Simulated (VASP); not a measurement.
A run of VASP 6.6.1:

File INCAR:

```
SYSTEM = As
PREC = Accurate ; ENCUT = 400
EDIFF = 1E-6 ; ISMEAR = 0
SIGMA = 0.04 ; LREAL = .False.
LASPH = .True. ; NELM = 120
ALGO = Normal ; ISIF = 2
LWAVE = .False. ; LCHARG = .False.
LDIPOL = .True. ; IDIPOL = 3
DIPOL = 0.5 0.5 0.629 ; GGA = PE
IVDW = 12 ; NBANDS = 12
GGA_COMPAT = .False. ; NELMDL = -8
```

Contents of KPOINTS:

```
regular mesh
0
Gamma
  12 12 1
  0 0 0
```

File POSCAR:

```
As
1.0
    3.6484464444      0.0000000000      0.0000000000
   -1.8242232222      3.1596473052      0.0000000000
    0.0000000000      0.0000000000     22.5000000000
As
2
Direct
    0.0000000000      0.0000000000      0.5981251562
    0.6666666667      0.3333333333      0.6592412800
```

Potentials or basis: VASP PAW PBE potentials, release 64 (As).

Run with:

```bash
$ cat potpaw_PBE.64/As/POTCAR > POTCAR
$ mpirun -np 1 vasp_std > vasp.out
```

Hardware: 1 thread of AMD EPYC (Zen 4), with other jobs on the host.

**Question.** Estimate the wall time of this run.

**Answer.** Run time: 55 s on 1 thread of AMD EPYC (Zen 4), with other jobs on the host, peak memory 0.25 GiB. Counts: scf iterations 21, k points 19.
